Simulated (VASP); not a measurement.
# Te2Mo (P6_3/mmc) in VASP: further runs

Te2Mo is run at these levels: PBEsol, r2SCAN+U; tasks: relaxation of cell and atoms, single point.

Everything below comes from runs of VASP 6.6.1. Logs are shortened: lines on timing, memory, paths and dates and some standing lists are left out, and cuts for length are marked.

**Experimental background.**

From “Broadband infrared study of pressure-tunable Fano resonance and metallization transition in 2H-MoTe2”, 2022, pmc:9569381, for a bulk crystal of Te2Mo at 300 K: band gap 0.88 ± 0.05 eV (indirect).

The results are compared with them further down.

### 1 The cell of the first run

Symmetry: P6_3/mmc, No. 194, hexagonal system. The conventional cell has a = 3.518 Å, b = 3.518 Å, c = 13.974 Å, α = 90.00°, β = 90.00°, γ = 120.00°. Within 3.7 Å of Te (site symmetry 3m) lie 3 Mo at 2.72 Å and 7 Te at 3.52 to 3.61 Å. Mo (site symmetry -6m2) has 6 Te at 2.72 Å and 6 Mo at 3.52 Å within 3.6 Å.

### 2 Relaxation of cell and atoms, PBEsol

INCAR

```
SYSTEM = Te2Mo
PREC = Accurate
ENCUT = 600
EDIFF = 1E-6
ISMEAR = -1
SIGMA = 0.05
LREAL = .False.
LASPH = .True.
NELM = 80
ALGO = Normal
ISIF = 3
LWAVE = .False.
LCHARG = .False.
GGA = PS
IBRION = 2
NSW = 60
EDIFFG = -0.01
```

KPOINTS

```
Automatic mesh
0
Gamma
  9 9 2
  0 0 0
```

POSCAR

```
Te2Mo
1.0
    3.5182000000      0.0000000000      0.0000000000
   -1.7591000000      3.0468505756      0.0000000000
    0.0000000000      0.0000000000     13.9736000000
Te Mo
4 2
Direct
    0.6666666667      0.3333333333      0.3790000000
    0.3333333333      0.6666666667      0.8790000000
    0.6666666667      0.3333333333      0.1210000000
    0.3333333333      0.6666666667      0.6210000000
    0.6666666667      0.3333333333      0.7500000000
    0.3333333333      0.6666666667      0.2500000000
```

Potentials or basis: VASP PAW PBE potentials, release 64 (Te, Mo_sv).

Run with:

```console
> cat potpaw_PBE.64/Te/POTCAR potpaw_PBE.64/Mo_sv/POTCAR > POTCAR
> mpirun -np 1 vasp_std > vasp.out
```

OUTCAR:

```text
SYSTEM = Te2Mo
   PREC = Accurate
   ENCUT = 600
   EDIFF = 1E-6
   ISMEAR = -1
   LREAL = .False.
   LASPH = .True.
   NELM = 80
   ISIF = 3
   GGA = PS
   IBRION = 2
   NSW = 60
   EDIFFG = -0.01

 ion  position               nearest neighbor table
   1  0.667  0.333  0.379-   6 2.72   6 2.72   6 2.72   3 3.61
   2  0.333  0.667  0.879-   5 2.72   5 2.72   5 2.72   4 3.61
   3  0.667  0.333  0.121-   6 2.72   6 2.72   6 2.72   1 3.61
   4  0.333  0.667  0.621-   5 2.72   5 2.72   5 2.72   2 3.61
   5  0.667  0.333  0.750-   2 2.72   4 2.72   2 2.72   4 2.72   2 2.72   4 2.72
   6  0.333  0.667  0.250-   1 2.72   3 2.72   1 2.72   3 2.72   1 2.72   3 2.72

  LATTYP: Found a hexagonal cell.
 ALAT       =     3.5182000000
 C/A-ratio  =     3.9718037633

  Lattice vectors:

 A1 = (   3.5182000000,   0.0000000000,   0.0000000000)
 A2 = (  -1.7591000000,   3.0468505756,   0.0000000000)
 A3 = (   0.0000000000,   0.0000000000,  13.9736000000)

Analysis of symmetry for initial positions (statically):
=====================================================================
 Subroutine PRICEL returns:
 Original cell was already a primitive cell.

 Routine SETGRP: Setting up the symmetry group for a
 hexagonal supercell.

 Subroutine GETGRP returns: Found 24 space group operations
 (whereof 12 operations were pure point group operations)
 out of a pool of 24 trial point group operations.

The static configuration has the point symmetry D_3d.
 The point group associated with its full space group is D_6h.

Analysis of symmetry for dynamics (positions and initial velocities):
=====================================================================
 Subroutine PRICEL returns:
 Original cell was already a primitive cell.

 Routine SETGRP: Setting up the symmetry group for a
 hexagonal supercell.

 Subroutine GETGRP returns: Found 24 space group operations
 (whereof 12 operations were pure point group operations)
 out of a pool of 24 trial point group operations.

The dynamic configuration has the point symmetry D_3d.
 The point group associated with its full space group is D_6h.

 Subroutine INISYM returns: Found 24 space group operations
 (whereof 12 operations are pure point group operations),
 and found     1 'primitive' translations

----------------------------------------------------------------------------------------

                                     Primitive cell

  volume of cell :     149.7890

[... 84 lines left out ...]
   NGXF,Y,Z  is equivalent  to a cutoff of  26.46, 26.46, 26.65 a.u.
 SYSTEM =  Te2Mo
   PREC   = accura    normal or accurate (medium, high low for compatibility)
   ISTART =      0    job   : 0-new  1-cont  2-samecut
   ICHARG =      2    charge: 1-file 2-atom 10-const
   ISPIN  =      1    spin polarized calculation?
   LNONCOLLINEAR =      F non collinear calculations
   LSORBIT =      F    spin-orbit coupling
   LASPH  =      T    aspherical Exc in radial PAW
   ENCUT  =  600.0 eV  44.10 Ry    6.64 a.u.   7.03  7.03 27.91*2*pi/ulx,y,z
   NELM   =     80;   NELMIN=  2; NELMDL= -5     # of ELM steps
   EDIFF  = 0.1E-05   stopping-criterion for ELM
   LREAL  =      F    real-space projection
   EDIFFG = -.1E-01   stopping-criterion for IOM
   NSW    =     60    number of steps for IOM
   IBRION =      2    ionic relax: 0-MD 1-quasi-New 2-CG
   NFREE  =      1    steps in history (QN), initial steepest desc. (CG)
   ISIF   =      3    stress and relaxation
   ISYM   =      2    0-nonsym 1-usesym 2-fastsym
   POTIM  = 0.5000    time-step for ionic-motion
   TEBEG  =    0.0;   TEEND  =   0.0 temperature during run
   PSTRESS=    0.0 pullay stress
   NELECT =      52.0000    total number of electrons
   NUPDOWN=      -1.0000    fix difference up-down
   EMIN   =  10.00;   EMAX   =-10.00  energy-range for DOS
   EFERMI =   0.00;   METHOD = LEGACY
   ISMEAR =    -1;   SIGMA  =   0.05  broadening in eV -4-tet -1-fermi 0-gaus
   EFERMI_NEDOS =   21; number of points for ismear=-14 and -15
   IALGO  =     38    algorithm
   IMIX   =      4    mixing-type and parameters
     AMIX     =   0.40;   BMIX     =  1.00
     AMIX_MAG =   1.60;   BMIX_MAG =  1.00
  volume/ion in A,a.u.               =      24.96       168.47
  Fermi-wavevector in a.u.,A,eV,Ry     =   1.150578  2.174277 18.011787  1.323829
  Thomas-Fermi vector in A             =   2.287241
   LORBIT       =      0    0 simple, 1 ext, 2 COOP (PROOUT), +10 PAW based schemes
   GGA     = PS    functional components
   LHFCALC =     F    Hartree Fock is set to
   AEXX    =    0.0000 exact exchange contribution
   IVDW    =     0    specifies the selected vdW correction
   LEPSILON=     F    determine dielectric tensor
   LRPA    =     F    only Hartree local field effects (RPA)
 conjugate gradient relaxation of ions
 non-spin polarized calculation
  energy-cutoff  :      600.00
  volume of cell :      149.79
 maximum number of plane-waves:      5038
   NGX = 15   NGY = 15   NGZ = 55

--------------------------------------- Ionic step        1  -------------------------------------------

 number of electron      52.0000001 magnetization

 Free energy of the ion-electron system (eV)
  ---------------------------------------------------
  ext. energy  EPLUGINS =         0.00000000
  ---------------------------------------------------
  free energy    TOTEN  =       -39.38853331 eV

  energy without entropy =      -39.38849961  energy(sigma->0) =      -39.38851646

------------------------ aborting loop because EDIFF is reached ----------------------------------------

  FORCE on cell =-STRESS in cart. coord.  units (eV):
  Direction    XX          YY          ZZ          XY          YZ          ZX
  --------------------------------------------------------------------------------------
  -------------------------------------------------------------------------------------
  Total       -1.1711092     -1.1711092     -0.4838309     -0.0000000      0.0000000      0.0000000
  in kB      -12.5264496    -12.5264496     -5.1751653     -0.0000000      0.0000000      0.0000000
  external PRESSURE =     -10.0760215 kB  Pullay stress =       0.0000000 kB
[... 107 lines left out ...]
--------------------------------------- Ionic step        4  -------------------------------------------

 number of electron      52.0000001 magnetization

 Free energy of the ion-electron system (eV)
  ---------------------------------------------------
  ext. energy  EPLUGINS =         0.00000000
  ---------------------------------------------------
  free energy    TOTEN  =       -39.39603964 eV

  energy without entropy =      -39.39601063  energy(sigma->0) =      -39.39602514

 E-fermi :   8.5082     XC(G=0): -10.6389

 val. band max:        8.1267773541   @ k =   0.0000   0.0000   0.0000
 cond. band min:       8.9112887482   @ k =   0.2222   0.2222   0.0000
 fundamental gap:      0.7845113941
 Fermi energy:         8.5082156249

 k-point     1 :       0.0000    0.0000    0.0000
  band No.  band energies     occupation
      1     -52.5426      2.00000
      2     -52.5426      2.00000
      3     -26.7542      2.00000
      4     -26.7541      2.00000
      5     -26.6041      2.00000
      6     -26.6041      2.00000
[... 838 lines left out ...]
  FREE ENERGIE OF THE ION-ELECTRON SYSTEM (eV)
  ---------------------------------------------------
  free  energy   TOTEN  =       -39.3960396420 eV

  energy  without entropy=      -39.3960106327  energy(sigma->0) =      -39.39602514

 reached required accuracy - stopping structural energy minimisation
```

OSZICAR:

```text
N       E                     dE             d eps       ncg     rms          rms(c)
DAV:   1     0.446876217934E+03    0.44688E+03   -0.29117E+04  1688   0.168E+03
[... 39 lines left out ...]
DAV:   1    -0.394073127731E+02   -0.13196E-01   -0.44959E-01  1495   0.461E+00    0.728E-01
DAV:   2    -0.393981904859E+02    0.91223E-02   -0.22565E-02  1607   0.828E-01    0.333E-01
DAV:   3    -0.393964841690E+02    0.17063E-02   -0.34048E-03  1746   0.326E-01    0.174E-01
DAV:   4    -0.393960856873E+02    0.39848E-03   -0.94815E-04  1821   0.149E-01    0.880E-02
DAV:   5    -0.393960552689E+02    0.30418E-04   -0.42235E-04  1846   0.945E-02    0.558E-02
DAV:   6    -0.393960387030E+02    0.16566E-04   -0.11824E-04  1817   0.445E-02    0.100E-02
DAV:   7    -0.393960396420E+02   -0.93899E-06   -0.68818E-06  1513   0.118E-02
   4 F= -.39396040E+02 E0= -.39396025E+02  d E =-.192287E-02
```

It took 3.6 min on 1 thread of AMD EPYC 9R45 (Zen 5), shared host; peak memory 0.34 GiB.

What came out:

```yaml
Free_energy: -39.3960 eV
Relaxed_volume: 24.66 Å³/atom
Relaxed_cell: a = 3.494 Å, b = 3.494 Å, c = 14.000 Å, α = 90.00°, β = 90.00°, γ = 120.00°
Space_group_after_relaxing_to_0.1_Å: P6_3/mmc (No. 194)
Energy_gained_by_relaxing: 1.3 meV/atom
Ionic_steps: 4
Pressure_after_relaxing: 0.0 GPa
Band_gap_on_the_k_mesh: 0.78 eV (least direct gap 1.09 eV)
```

Step by step:
| step | energy change (eV) | largest force (eV/Å) | pressure (GPa) | volume (Å³) |
| --- | --- | --- | --- | --- |
| 1 | 0.0000 | 0.0617 | -1.01 | 149.79 |
| 2 | 0.0029 | 0.2512 | 1.51 | 146.41 |
| 3 | -0.0056 | 0.0759 | 0.12 | 148.26 |
| 4 | -0.0075 | 0.0005 | 0.00 | 147.99 |

Final structure:
```yaml
crystal:
  lattice:
    - [3.49363, 0.00000, 0.00000]
    - [-1.74682, 3.02557, 0.00000]
    - [0.00000, 0.00000, 14.00044]
  atoms:
    - { symbol: Te, position: [0.66667, 0.33333, 0.37910] }
    - { symbol: Te, position: [0.33333, 0.66667, 0.87910] }
    - { symbol: Te, position: [0.66667, 0.33333, 0.12090] }
    - { symbol: Te, position: [0.33333, 0.66667, 0.62090] }
    - { symbol: Mo, position: [0.66667, 0.33333, 0.75000] }
    - { symbol: Mo, position: [0.33333, 0.66667, 0.25000] }
```

Caveat: the PAW data sets were made with another functional, which shifts forces and pressure a little; spin-orbit coupling is left out, which moves the levels of the heavy elements; this functional lacks dispersion, which binds layers or chains, so the pressure and a relaxed spacing across them are unreliable.

### 3 Single point, r2SCAN+U

This run uses another cell than the first one, of 28.56 Å³/atom.

POSCAR

```
Te2Mo
1.0
    3.7027846900      0.0000000000      0.0000000000
   -1.8513923450      3.2067056063      0.0000000000
    0.0000000000      0.0000000000     14.4314473333
Te Mo
4 2
Direct
    0.6666666667      0.3333333333      0.3703733854
    0.3333333333      0.6666666667      0.8703733854
    0.6666666667      0.3333333333      0.1296266146
    0.3333333333      0.6666666667      0.6296266146
    0.6666666667      0.3333333333      0.7500000000
    0.3333333333      0.6666666667      0.2500000000
```

INCAR.step1

```
SYSTEM = Te2Mo
PREC     = Accurate       ! precision mode
ENCUT    = 520            ! plane-wave cutoff, eV
ISMEAR   = -1             ! smearing method
SIGMA    = 0.05           ! smearing width, eV
LREAL    = .FALSE.        ! projectors in reciprocal space
LASPH    = .TRUE.         ! aspherical terms in the spheres
NELM     = 150            ! most SCF steps
LMAXMIX  = 4              ! l up to which the mixer works
LDAU     = .TRUE.         ! DFT+U
LDAUTYPE = 2            
LDAUL    = -1 2           ! shell
LDAUU    = 0 6.2          ! U, eV
LDAUJ    = 0 0          
NBANDS   = 35             ! bands
GGA      = PE             ! functional
ALGO     = Normal         ! electronic algorithm
EDIFF    = 1E-4           ! SCF threshold, eV
LWAVE    = .TRUE.         ! write WAVECAR
LCHARG   = .FALSE.        ! write CHGCAR
```

INCAR.step2

```
SYSTEM = Te2Mo
PREC     = Accurate       ! precision mode
ENCUT    = 520            ! plane-wave cutoff, eV
EDIFF    = 1E-7           ! SCF threshold, eV
ISMEAR   = -1             ! smearing method
SIGMA    = 0.05           ! smearing width, eV
LREAL    = .FALSE.        ! projectors in reciprocal space
LASPH    = .TRUE.         ! aspherical terms in the spheres
NELM     = 150            ! most SCF steps
ALGO     = Normal         ! electronic algorithm
ISIF     = 2              ! what is computed and relaxed
LWAVE    = .FALSE.        ! write WAVECAR
LCHARG   = .FALSE.        ! write CHGCAR
LMAXMIX  = 4              ! l up to which the mixer works
LDAU     = .TRUE.         ! DFT+U
LDAUTYPE = 2            
LDAUL    = -1 2           ! shell
LDAUU    = 0 6.2          ! U, eV
LDAUJ    = 0 0          
LDAUPRINT= 1            
METAGGA  = R2SCAN         ! meta-GGA
LMIXTAU  = .TRUE.       
NBANDS   = 35             ! bands
ISTART   = 1
```

KPOINTS

```
Automatic mesh
0
G
  9 9 2
  0 0 0
```

Potentials or basis: VASP PAW PBE potentials, release 64 (Te, Mo_sv).

Run with:

```console
> cat potpaw_PBE.64/Te/POTCAR potpaw_PBE.64/Mo_sv/POTCAR > POTCAR
> cp INCAR.step1 INCAR
> mpirun -np 1 vasp_std > vasp.out
> cp INCAR.step2 INCAR
> mpirun -np 1 vasp_std > vasp.out
```

Wall time 9.2 min (1 thread of Intel Xeon 6975P-C (Granite Rapids), shared host); peak memory 0.37 GiB.

The run converged. Its results:

| Quantity | Value |
| --- | --- |
| Free energy | -140.7872 eV |
| Pressure | -0.8 GPa |
| Largest force | 0.433 eV/Å |
| Band gap on the k mesh | 0.30 eV (least direct gap 0.33 eV) |

Forces in eV/Å, atoms in the order of the input:
```
Te   0.000  0.000  0.433
Te   0.000  0.000  0.433
Te   0.000  0.000 -0.433
Te   0.000  0.000 -0.433
Mo   0.000  0.000  0.000
Mo   0.000  0.000  0.000
```

Stress tensor (GPa, compression positive):
```
-2.63  0.00  0.00
 0.00 -2.63  0.00
 0.00  0.00  2.76
```

Levels at points of the mesh, in eV from the valence-band top:
| k point | band 23 | band 24 | band 25 | band 26 | band 27 | band 28 | band 29 | band 30 |
| --- | --- | --- | --- | --- | --- | --- | --- | --- |
| (0.00, 0.00, 0.00) | -1.32 | -0.70 | -0.33 | 0.00 | 2.57 | 2.57 | 2.63 | 2.63 |
| (0.00, 0.00, 0.50) | -1.33 | -1.33 | -0.07 | -0.07 | 2.59 | 2.59 | 2.59 | 2.59 |

Eigenvalues of the final occupation matrices:
| site | spin | trace | eigenvalues |
| --- | --- | --- | --- |
| site 5 d | 1 | 1.89 | 0.33 0.33 0.39 0.39 0.45 |
| site 5 d | 2 | 1.89 | 0.33 0.33 0.39 0.39 0.45 |
| site 6 d | 1 | 1.89 | 0.33 0.33 0.39 0.39 0.45 |
| site 6 d | 2 | 1.89 | 0.33 0.33 0.39 0.39 0.45 |

Caveat: the stress differs along the axes, from -3 to 3 GPa; the PAW data sets were made with another functional, which shifts forces and pressure a little; spin-orbit coupling is left out, which moves the levels of the heavy elements; the U is typed as a test and isn't derived for this compound.

### 4 How close it comes

Step 3. Against the measured gap of Te2Mo, 0.88 eV (indirect; 300 K; quoted in “Broadband infrared study of pressure-tunable Fano resonance and metallization transition in 2H-MoTe2”, 2022, pmc:9569381), the calculated 0.30 eV is off by -0.58 eV. Spin-orbit coupling on Mo, Te is left out. The value is that of r2SCAN+U on a finite k mesh, which can miss the band edges, without temperature or zero-point motion.
